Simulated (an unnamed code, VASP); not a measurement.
CaB3: VASP beside the unnamed code

INCAR

```
SYSTEM = CaB3
ALGO = Normal
EDIFF = 1E-7
EDIFFG = -0.04
ENCUT = 600
GGA = PE
IBRION = 2
ISIF = 3
ISMEAR = 0
LASPH = .TRUE.
LCHARG = .FALSE.
LREAL = .FALSE.
LWAVE = .FALSE.
NELM = 60
NSW = 90
PREC = Accurate
SIGMA = 0.1
```

The input KPOINTS:

```
k-points
0
G
  3 3 6
  0 0 0
```

Contents of POSCAR:

```
CaB3
1.0
    7.5585242800      0.0000000000      0.0000000000
   -3.7792621400      6.5458740400      0.0000000000
    0.0000000000      0.0000000000      3.4446758600
Ca B
2 6
Direct
    0.3333333300      0.6666666700      0.0000000000
    0.6666666700      0.3333333300      0.0000000000
    0.8099998000      0.1900002000      0.5000000000
    0.8099998000      0.6199996000      0.5000000000
    0.3800004000      0.1900002000      0.5000000000
    0.1900002000      0.8099998000      0.5000000000
    0.1900002000      0.3800004000      0.5000000000
    0.6199996000      0.8099998000      0.5000000000
```

Input for the unnamed code:

```yaml
crystal:
  lattice:
    - [7.55852428, 0.0, 0.0]
    - [-3.77926214, 6.54587404, 0.0]
    - [0.0, 0.0, 3.44467586]
  atoms:
    - { symbol: Ca, position: [0.33333333, 0.66666667, 0.0] }
    - { symbol: Ca, position: [0.66666667, 0.33333333, 0.0] }
    - { symbol: B, position: [0.8099998, 0.1900002, 0.5] }
    - { symbol: B, position: [0.8099998, 0.6199996, 0.5] }
    - { symbol: B, position: [0.3800004, 0.1900002, 0.5] }
    - { symbol: B, position: [0.1900002, 0.8099998, 0.5] }
    - { symbol: B, position: [0.1900002, 0.3800004, 0.5] }
    - { symbol: B, position: [0.6199996, 0.8099998, 0.5] }
basis:
  ecutwfc: 420
kpoints:
  mp_grid: { grid: [3, 3, 6] }
hamiltonian:
  xc: pbe
scf:
  occupations: { method: gaussian, width: 0.1 }
  lower_state_search: "off"
output:
  forces: true
  stress: true
  eigenvalues: true
relax:
  adjacent_minimum: "off"
  f_tol: 0.04
  max_steps: 70
  cell: { stress_tol: 0.4 }
```

Alike in both runs: task relaxation of cell and atoms; functional PBE; k mesh 3 × 3 × 6; occupations gaussian, width 0.1 eV; no spin polarisation.

|  | VASP | unnamed code |
| --- | --- | --- |
| version | VASP 6.6.1 | unnamed code |
| potentials or method | VASP PAW PBE potentials, release 64 (Ca_sv, B), cutoff 600 eV | scalar-relativistic, plane waves, PAW |
| valence electrons in the cell | 38 | 38 |

The unnamed code gave:

* gap on the k mesh at the Fermi level, each at its own relaxed structure (eV): none
* relaxed volume (Å³/atom): 12.79
* relaxed length of the cell vector where the two differ most in proportion (Å): 5.017

Problem. What did VASP give for the same quantities?

Solution. gap on the k mesh at the Fermi level, each at its own relaxed structure (eV): none; relaxed volume (Å³/atom): 12.81; relaxed length of the cell vector where the two differ most in proportion (Å): 5.022.

A gap of «none» marks a metal or a gap that the smearing closes.

Noted on VASP's run: the volume moved by over 15 %.

Time and hardware:

|  | VASP | unnamed code |
| --- | --- | --- |
| wall time | not given | 56 s |
| run on | 1 core | 1 thread |
| processor | virtual AMD Turin | Arm Neoverse V2 |
| launch command | `mpirun -np 1 vasp_std > vasp.out` | `dft run input.yaml --threads 1 --pin off --max-ram 2560MiB --backend cpu --events-out ev --progress --plain --runs-dir out` |

Each run was timed once on a shared host, so it is rough. The unnamed code's time covers its whole relaxation, of 20 steps. The unnamed code was a development build. These times show the scale of the cost.
